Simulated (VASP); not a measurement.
# AlNi (Pm-3m) in VASP: a series of runs

Runs on AlNi. Level: PBEsol. Tasks: single point, relaxation of cell and atoms.

All numbers are computed with VASP 6.6.1; they aren't measurements. Logs are shortened: lines on timing, memory, paths and dates and some standing lists are left out, and cuts for length are marked.

### 1 The cell of the first run

It takes space group Pm-3m (No. 221, cubic). Conventional cell: a = 2.862 Å, b = 2.862 Å, c = 2.862 Å, α = 90.00°, β = 90.00°, γ = 90.00°. Al (site symmetry m-3m) has 8 Ni at 2.48 Å and 6 Al at 2.86 Å within 3.3 Å. Ni (site symmetry m-3m) has 8 Al at 2.48 Å and 6 Ni at 2.86 Å within 3.3 Å.

### 2 Single point, PBEsol, collinear spin, ferromagnetic start

Input file INCAR:

```
SYSTEM = AlNi
ALGO = Normal ; EDIFF = 1E-6
ENCUT = 600 ; GGA = PS
GGA_COMPAT = .False. ; ISIF = 2
ISMEAR = -1 ; ISPIN = 2
LASPH = .True. ; LCHARG = .False.
LMAXMIX = 4 ; LORBIT = 11
LREAL = .False. ; LWAVE = .False.
MAGMOM = 0 1 ; NBANDS = 18
NELM = 200 ; PREC = Accurate
SIGMA = 0.1
```

Input file KPOINTS:

```
k-points
0
Gamma
  7 7 7
  0 0 0
```

Input file POSCAR:

```
AlNi
1.0
    2.8616625277      0.0000000000      0.0000000000
    0.0000000000      2.8616625277      0.0000000000
    0.0000000000      0.0000000000      2.8616625277
Al Ni
1 1
Direct
    0.0000000000      0.0000000000      0.0000000000
    0.5000000000      0.5000000000      0.5000000000
```

Potentials or basis: VASP PAW PBE potentials, release 64 (Al, Ni).

Launch:

```bash
$ cat potpaw_PBE.64/Al/POTCAR potpaw_PBE.64/Ni/POTCAR > POTCAR
$ mpirun -np 1 vasp_std > vasp.out
```

OUTCAR:

```text
SYSTEM = AlNi
   EDIFF = 1E-6
   ENCUT = 600
   GGA = PS
   ISIF = 2
   ISMEAR = -1
   ISPIN = 2
   LASPH = .True.
   LORBIT = 11
   LREAL = .False.
   NELM = 200
   PREC = Accurate

 ion  position               nearest neighbor table
   1  0.000  0.000  0.000-   2 2.48   2 2.48   2 2.48   2 2.48   2 2.48   2 2.48   2 2.48   2 2.48

   2  0.500  0.500  0.500-   1 2.48   1 2.48   1 2.48   1 2.48   1 2.48   1 2.48   1 2.48   1 2.48

  LATTYP: Found a simple cubic cell.
 ALAT       =     2.8616625277

  Lattice vectors:

 A1 = (   2.8616625277,   0.0000000000,   0.0000000000)
 A2 = (   0.0000000000,   2.8616625277,   0.0000000000)
 A3 = (   0.0000000000,   0.0000000000,   2.8616625277)

Analysis of symmetry for initial positions (statically):
=====================================================================
 Subroutine PRICEL returns:
 Original cell was already a primitive cell.

 Routine SETGRP: Setting up the symmetry group for a
 simple cubic supercell.

 Subroutine GETGRP returns: Found 48 space group operations
 (whereof 48 operations were pure point group operations)
 out of a pool of 48 trial point group operations.

The static configuration has the point symmetry O_h .

Analysis of symmetry for dynamics (positions and initial velocities):
=====================================================================
 Subroutine PRICEL returns:
 Original cell was already a primitive cell.

 Routine SETGRP: Setting up the symmetry group for a
 simple cubic supercell.

 Subroutine GETGRP returns: Found 48 space group operations
 (whereof 48 operations were pure point group operations)
 out of a pool of 48 trial point group operations.

The dynamic configuration has the point symmetry O_h .

Analysis of structural, dynamic, and magnetic symmetry:
=====================================================================
 Subroutine PRICEL returns:
 Original cell was already a primitive cell.

 Routine SETGRP: Setting up the symmetry group for a
 simple cubic supercell.

 Subroutine GETGRP returns: Found 48 space group operations
 (whereof 48 operations were pure point group operations)
 out of a pool of 48 trial point group operations.

The overall configuration has the point symmetry O_h .

 Subroutine INISYM returns: Found 48 space group operations
 (whereof 48 operations are pure point group operations),
 and found     1 'primitive' translations

----------------------------------------------------------------------------------------

                                     Primitive cell

  volume of cell :      23.4345

  direct lattice vectors                    reciprocal lattice vectors
     2.861662528  0.000000000  0.000000000     0.349447215  0.000000000  0.000000000
[... 110 lines left out ...]
   LEPSILON=     F    determine dielectric tensor
   LRPA    =     F    only Hartree local field effects (RPA)
 spin polarized calculation
  energy-cutoff  :      600.00
  volume of cell :       23.43
 maximum number of plane-waves:       800
 NGX is ok and might be reduce to    24

 number of electron      13.0000011 magnetization      -0.0005735

 number of electron      13.0000011 magnetization       0.0003707

 Free energy of the ion-electron system (eV)
  ---------------------------------------------------
  ext. energy  EPLUGINS =         0.00000000
  ---------------------------------------------------
  free energy    TOTEN  =       -11.61123865 eV

  energy without entropy =      -11.59120029  energy(sigma->0) =      -11.60121947

 E-fermi :  10.3048     XC(G=0): -12.2637

 val. band max:       10.2918868099   @ k =   0.4286   0.2857   0.2857
 cond. band min:      10.3764514108   @ k =   0.4286   0.4286   0.4286
 fundamental gap:      0.0845646009
 Fermi energy:        10.3047691480

 spin component 1

 k-point     1 :       0.0000    0.0000    0.0000
  band No.  band energies     occupation
      1      -1.1146      1.00000
      2       6.8452      1.00000
      3       6.8452      1.00000
      4       8.5996      1.00000
      5       8.5996      1.00000
      6       8.5996      1.00000
[... 396 lines left out ...]
      4       8.9428      1.00000
      5       8.9428      1.00000
      6      10.3765      0.32809
[... 10 lines left out ...]
     17      40.3030      0.00000
     18      40.7355      0.00000
 Fermi energy:        10.3047691480

 spin component 2

 k-point     1 :       0.0000    0.0000    0.0000
  band No.  band energies     occupation
      1      -1.1147      1.00000
      2       6.8454      1.00000
      3       6.8454      1.00000
      4       8.5999      1.00000
      5       8.5999      1.00000
      6       8.5999      1.00000
[... 397 lines left out ...]
      5       8.9432      1.00000
      6      10.3765      0.32802
[... 10 lines left out ...]
     17      40.3030      0.00000
     18      40.7355      0.00000

------------------------ aborting loop because EDIFF is reached ----------------------------------------

  FORCE on cell =-STRESS in cart. coord.  units (eV):
  Direction    XX          YY          ZZ          XY          YZ          ZX
  --------------------------------------------------------------------------------------
  -------------------------------------------------------------------------------------
  Total        0.0101876      0.0101876      0.0101876      0.0000000      0.0000000      0.0000000
  in kB        0.6965089      0.6965089      0.6965089      0.0000000      0.0000000      0.0000000
  external PRESSURE =       0.6965089 kB  Pullay stress =       0.0000000 kB

 VOLUME and BASIS-vectors are now :
 -----------------------------------------------------------------------------
  energy-cutoff  :      600.00
  volume of cell :       23.43
      direct lattice vectors                 reciprocal lattice vectors
     2.861662528  0.000000000  0.000000000     0.349447215  0.000000000  0.000000000
     0.000000000  2.861662528  0.000000000     0.000000000  0.349447215  0.000000000
     0.000000000  0.000000000  2.861662528     0.000000000  0.000000000  0.349447215

 POSITION                                       TOTAL-FORCE (eV/Angst)
 -----------------------------------------------------------------------------------
      0.00000      0.00000      0.00000         0.000000      0.000000      0.000000
      1.43083      1.43083      1.43083         0.000000      0.000000      0.000000
 -----------------------------------------------------------------------------------
    total drift:                                0.000000      0.000000     -0.000000

  FREE ENERGIE OF THE ION-ELECTRON SYSTEM (eV)
  ---------------------------------------------------
  free  energy   TOTEN  =       -11.6112386519 eV

  energy  without entropy=      -11.5912002928  energy(sigma->0) =      -11.60121947

 total charge

# of ion       s       p       d       tot
------------------------------------------
    1        0.385   0.421   0.000   0.806
    2        0.488   0.536   8.492   9.516
--------------------------------------------------
tot          0.873   0.956   8.492  10.321

 magnetization (x)

# of ion       s       p       d       tot
------------------------------------------
    1        0.000  -0.000   0.000  -0.000
    2       -0.000  -0.000   0.000   0.000
--------------------------------------------------
tot          0.000  -0.000   0.000   0.000
```

stdout:

```text
POSCAR found type information on POSCAR AlNi
 POSCAR found :  2 types and       2 ions
 scaLAPACK will be used
 -----------------------------------------------------------------------------
|                                                                             |
|                                                                             |
|     You enforced a specific xc type in the INCAR file but a different       |
|     I HOPE YOU KNOW WHAT YOU ARE DOING!                                     |
|                                                                             |
 -----------------------------------------------------------------------------

 LDA part: xc-table for (Slater+PW92), standard interpolation
 POSCAR, INCAR and KPOINTS ok, starting setup
 FFT: planning ... GRIDC
 FFT: planning ... GRID_SOFT
 FFT: planning ... GRID
 WAVECAR not read
 entering main loop
```

It took 28 s on 1 thread of Intel Xeon 8259CL, shared host; peak memory 0.16 GiB.

Results:

* Free energy: -11.6112 eV
* Pressure: 0.1 GPa
* Net moment: 0.00 μB per cell
* Valence electrons inside the program's atomic spheres: Al 0.81; Ni 9.52

Caveat: the moments typed at the start vanished in this run; the PAW data sets were made with another functional, which shifts forces and pressure a little.

### 3 Relaxation of cell and atoms, PBEsol, collinear spin, ferromagnetic start

This run uses another cell than the first one, of 11.96 Å³/atom.

Input file INCAR:

```
ALGO = Normal
EDIFF = 1E-7
EDIFFG = -0.02
ENCUT = 600
GGA = PS
GGA_COMPAT = False
IBRION = 2
ISIF = 3
ISMEAR = -1
ISPIN = 2
LASPH = True
LCHARG = False
LMAXMIX = 4
LORBIT = 11
LREAL = False
LWAVE = False
MAGMOM = 0 1
NELM = 200
NELMIN = 4
NSW = 60
PREC = Accurate
SIGMA = 0.1
```

Input file KPOINTS:

```
k-points
0
Gamma
  7 7 7
```

Input file POSCAR:

```
AlNi
1.0
    2.8810000000      0.0000000000      0.0000000000
    0.0000000000      2.8810000000      0.0000000000
    0.0000000000      0.0000000000      2.8810000000
Al Ni
1 1
Direct
    0.0000000000      0.0000000000      0.0000000000
    0.5000000000      0.5000000000      0.5000000000
```

Potentials or basis: VASP PAW PBE potentials, release 64 (Al, Ni).

Launch:

```bash
$ cat potpaw_PBE.64/Al/POTCAR potpaw_PBE.64/Ni/POTCAR > POTCAR
$ mpirun -np 1 vasp_std > vasp.out
```

Run time: 44 s. Hardware: 1 thread of Intel Xeon 8259CL, shared host; peak memory 0.16 GiB.

Results (log left out):

| Property | Result |
| --- | --- |
| Free energy | -11.6114 eV |
| Relaxed volume | 11.73 Å³/atom |
| Relaxed cell | a = 2.862 Å, b = 2.862 Å, c = 2.862 Å, α = 90.00°, β = 90.00°, γ = 90.00° |
| Space group after relaxing (to 0.1 Å) | Pm-3m (No. 221) |
| Energy gained by relaxing | 2.3 meV/atom |
| Ionic steps | 3 |
| Pressure after relaxing | 0.0 GPa |
| Net moment | 0.00 μB per cell |
| Valence electrons inside the program's atomic spheres | Al 0.81; Ni 9.51 |

The path:
```tsv
step	energy change (eV)	largest force (eV/Å)	pressure (GPa)	volume (Å³)
1	0.0000	0.0000	-3.20	23.91
2	-0.0017	0.0000	2.73	23.10
3	-0.0047	0.0000	0.00	23.45
```

Final structure:
```
Al Ni
1.0
     2.86242    0.00000    0.00000
     0.00000    2.86242    0.00000
     0.00000    0.00000    2.86242
Al Ni
1 1
Direct
  0.00000 0.00000 0.00000
  0.50000 0.50000 0.50000
```

Levels at points of the mesh, in eV from the Fermi level:
Spin up:
```csv
k point,band 2,band 3,band 4,band 5,band 6,band 7,band 8,band 9,band 10,band 11
"(0.00, 0.00, 0.00)",-3.46,-3.46,-1.70,-1.70,-1.70,5.44,5.44,5.44,8.07,8.07
```
Spin down:
| k point | band 2 | band 3 | band 4 | band 5 | band 6 | band 7 | band 8 | band 9 | band 10 | band 11 |
| --- | --- | --- | --- | --- | --- | --- | --- | --- | --- | --- |
| (0.00, 0.00, 0.00) | -3.46 | -3.46 | -1.70 | -1.70 | -1.70 | 5.44 | 5.44 | 5.44 | 8.07 | 8.07 |

Caveat: the moments typed at the start vanished in this run; the PAW data sets were made with another functional, which shifts forces and pressure a little.
